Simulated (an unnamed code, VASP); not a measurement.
SnGeTe2: VASP beside the unnamed code

```
CELL_PARAMETERS angstrom
2.19354 1.26644 7.19271
-2.19354 1.26644 7.19271
0.00000 -2.53288 7.19271
ATOMIC_POSITIONS crystal
Ge 0.00000 0.00000 0.00000
Sn 0.50000 0.50000 0.50000
Te 0.25613 0.25613 0.25613
Te 0.74387 0.74387 0.74387
```

Alike in both runs: task single point; functional PBE; k mesh 6 × 6 × 6; no spin polarisation.

```csv
,VASP,unnamed code
version,VASP 6.6.1,unnamed code
potentials or method,"VASP PAW PBE potentials, release 64 (Ge_d, Sn_d, Te)","plane waves, PAW"
plane-wave cutoff (eV),520,420
occupations,"gaussian, width 0.01 eV",fixed
valence electrons in the cell,40,60
```

|  | VASP | unnamed code | unnamed code less VASP |
| --- | --- | --- | --- |
| gap on the k mesh at the Fermi level (eV) | 0.27 | 0.27 | +0.001 |
| pressure (GPa) | 0.0 | 0.0 | +0.02 |

VASP's potentials hold 40 valence electrons a cell and the unnamed code's 60, so a difference there can come from the potentials and not from the codes.

Spin-orbit coupling is off throughout.

Cost of the runs:

|  | VASP | unnamed code |
| --- | --- | --- |
| wall time | not given | 4.3 s |
| run on | 1 core | 2 threads |
| processor | Intel Xeon Platinum 8559C (Emerald Rapids) | Arm Neoverse V1 |
| launch command | `mpirun -np 1 vasp_std > vasp.out` | `dft run input.yaml --threads 2 --pin off --max-ram 2764MiB --backend cpu --events-out ev --progress --plain --runs-dir out` |

Each time is that of a single run on a host shared with other jobs, which can slow it. A time includes anything else that the run computed. The unnamed code was a development build.
